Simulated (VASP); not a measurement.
Here is a VASP 6.6.1 calculation.

The input INCAR:

```
SYSTEM = Ge4S
PREC = Accurate
ENCUT = 500
EDIFF = 1E-6
ISMEAR = 0
SIGMA = 0.2
LREAL = .FALSE.
LASPH = .TRUE.
NELM = 120
ALGO = Normal
ISIF = 2
LWAVE = .FALSE.
LCHARG = .TRUE.
GGA = PE
LELF = .TRUE.
LVHAR = .TRUE.
NBANDS = 39
GGA_COMPAT = .FALSE.
```

The input KPOINTS:

```
Automatic mesh
0
G
  4 4 4
  0 0 0
```

The input POSCAR:

```
Ge4S
1.0
    4.9733385509      0.0000000000      0.0000000000
    0.0000000000      4.9733385509      0.0000000000
    0.0000000000      0.0000000000      4.9733385509
Ge S
4 1
Direct
    0.5000000000      0.5000000000      0.5000000000
    0.0000000000      0.5000000000      0.5000000000
    0.5000000000      0.0000000000      0.5000000000
    0.5000000000      0.5000000000      0.0000000000
    0.0000000000      0.0000000000      0.0000000000
```

Potentials or basis: VASP PAW PBE potentials, release 64 (Ge_d, S).

Run with:

```bash
$ cat potpaw_PBE.64/Ge_d/POTCAR potpaw_PBE.64/S/POTCAR > POTCAR
$ mpirun -np 1 vasp_std > vasp.out
```

Question: Estimate the pressure.

Answer: 0.6 GPa.

Question: What does it give for the band gap on the k mesh?

Answer: Zero (bands 31 and 32 overlap by 1.01 eV).

Run time: the PBE single point behind this (5 atoms in its input) took 83 s on one MPI rank of Intel Xeon 8481C. The host was shared with other jobs.
